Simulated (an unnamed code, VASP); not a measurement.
## One calculation of V3NiPb, two programs

```
V Ni Pb
1.0
     4.21990    0.00000    0.00000
     0.00000    4.21990    0.00000
     0.00000    0.00000    4.21990
V Ni Pb
3 1 1
Direct
  0.00000 0.50000 0.50000
  0.50000 0.00000 0.50000
  0.50000 0.50000 0.00000
  0.00000 0.00000 0.00000
  0.50000 0.50000 0.50000
```

Alike in both runs: task relaxation of cell and atoms; functional PBE; k mesh 4 × 4 × 4; occupations gaussian, width 0.1 eV; no spin polarisation.

|  | VASP | unnamed code |
| --- | --- | --- |
| version | VASP 6.6.1 | unnamed code |
| potentials or method | VASP PAW PBE potentials, release 64 (V_sv, Ni, Pb_d), cutoff 600 eV | scalar-relativistic, plane waves, PAW |
| valence electrons in the cell | 63 | 71 |

The unnamed code gave:

```
gap on the k mesh at the Fermi level, each at its own relaxed structure (eV) : none
relaxed volume (Å³/atom)                                                     : 23.23
relaxed length of the cell vector where the two differ most in proportion (Å)              : 4.879
```

Q: Which values does VASP return?

A: gap on the k mesh at the Fermi level, each at its own relaxed structure (eV): none; relaxed volume (Å³/atom): 23.25; relaxed length of the cell vector where the two differ most in proportion (Å): 4.880.

A gap of «none» marks a metal or a gap that the smearing closes. VASP's potentials hold 63 valence electrons a cell and the unnamed code's 71, so a difference there can come from the potentials and not from the codes.

The k mesh is coarse, so the values compare programs but aren't converged. Spin-orbit coupling is off throughout. Noted on VASP's run: the volume moved by over 15 %.

Wall times: PBE cell relaxation in the unnamed code, 56 s on one thread of Arm Neoverse N1. Each time covers all that its run computed. The hosts were shared, and the unnamed code was a development build.
